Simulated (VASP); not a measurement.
Input of a VASP 6.6.1 run:

Contents of INCAR:

```
PREC     = Accurate       # precision mode
ENCUT    = 500            # plane-wave cutoff, eV
EDIFF    = 1E-6           # SCF threshold, eV
ISMEAR   = -1             # smearing method
SIGMA    = 0.1            # smearing width, eV
LREAL    = False          # projectors in reciprocal space
LASPH    = True           # aspherical terms in the spheres
NELM     = 120            # most SCF steps
ALGO     = Normal         # electronic algorithm
ISIF     = 2              # what is computed and relaxed
LWAVE    = False          # write WAVECAR
LCHARG   = False          # write CHGCAR
GGA      = RP             # functional
NBANDS   = 11             # bands
GGA_COMPAT= False
```

Contents of KPOINTS:

```
Automatic mesh
0
Gamma
  14 14 14
```

File POSCAR:

```
Pt
1.0
    0.0000000000      1.9971308717      1.9971308717
    1.9971308717      0.0000000000      1.9971308717
    1.9971308717      1.9971308717      0.0000000000
Pt
1
Direct
    0.0000000000      0.0000000000      0.0000000000
```

Potentials or basis: VASP PAW PBE potentials, release 64 (Pt).

Launch:

```sh
$ cat potpaw_PBE.64/Pt/POTCAR > POTCAR
$ mpirun -np 1 vasp_std > vasp.out
```

(1) Predict the band gap on the k mesh.

(2) Predict the pressure.

Answers

(1) zero (bands 5 and 6 overlap by 2.03 eV).

(2) -0.5 GPa.

Caveat: the PAW data sets were made with another functional, which shifts forces and pressure a little; spin-orbit coupling is left out, which moves the levels of the heavy elements.

Time and hardware: the RPBE single point behind this needed 13 s of wall time on one MPI rank of Intel Xeon 8481C. The host was shared with other jobs, which can slow a run.
